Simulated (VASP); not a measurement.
Wanted: the native input for a VASP 6.6.1 run.

```yaml
Task: single point
Functional: LDA
Potentials_or_basis: VASP PAW LDA potentials, release 64 (Os, Ta_pv)
Cutoff: 600 eV
k_mesh: 5 × 5 × 5
Occupations: fermi-dirac, width 0.05 eV
Spin: no spin polarisation
Dipole_correction: no
Further_INCAR_settings: ALGO = Normal; EDIFF = 1e-06; NBANDS = 28
```

The structure of Ta3Os lies in POSCAR:

```
Ta3Os
1.0
    4.7901735186      0.0000000000      0.0000000000
    0.0000000000      4.7901735186      0.0000000000
    0.0000000000      0.0000000000      4.7901735186
Os Ta
1 3
Direct
    0.0000000000      0.0000000000      0.0000000000
    0.5000000000      0.0000000000      0.0000000000
    0.0000000000      0.0000000000      0.5000000000
    0.0000000000      0.5000000000      0.0000000000
```

These files were run (other wordings do the same):

INCAR

```
PREC = Accurate ; ENCUT = 600
EDIFF = 1E-6 ; ISMEAR = -1
SIGMA = 0.05 ; LREAL = False
LASPH = True ; NELM = 120
ALGO = Normal ; ISIF = 2
LWAVE = False ; LCHARG = False
GGA = CA ; NBANDS = 28
GGA_COMPAT = False
```

KPOINTS

```
regular mesh
0
Gamma
  5 5 5
```

Potentials or basis: VASP PAW LDA potentials, release 64 (Os, Ta_pv).

Run with:

```sh
$ cat potpaw_LDA.64/Os/POTCAR potpaw_LDA.64/Ta_pv/POTCAR > POTCAR
$ mpirun -np 1 vasp_std > vasp.out
```

It gave:

| Property | Result |
| --- | --- |
| Pressure | 1.0 GPa |
| Band gap on the k mesh | zero (an odd number of electrons rules out a gap without spin polarisation) |

Caveat: spin-orbit coupling is left out, which moves the levels of the heavy elements.

Wall time 27 s on 1 thread of Intel Xeon 8481C, on a shared host, peak memory 0.21 GiB.
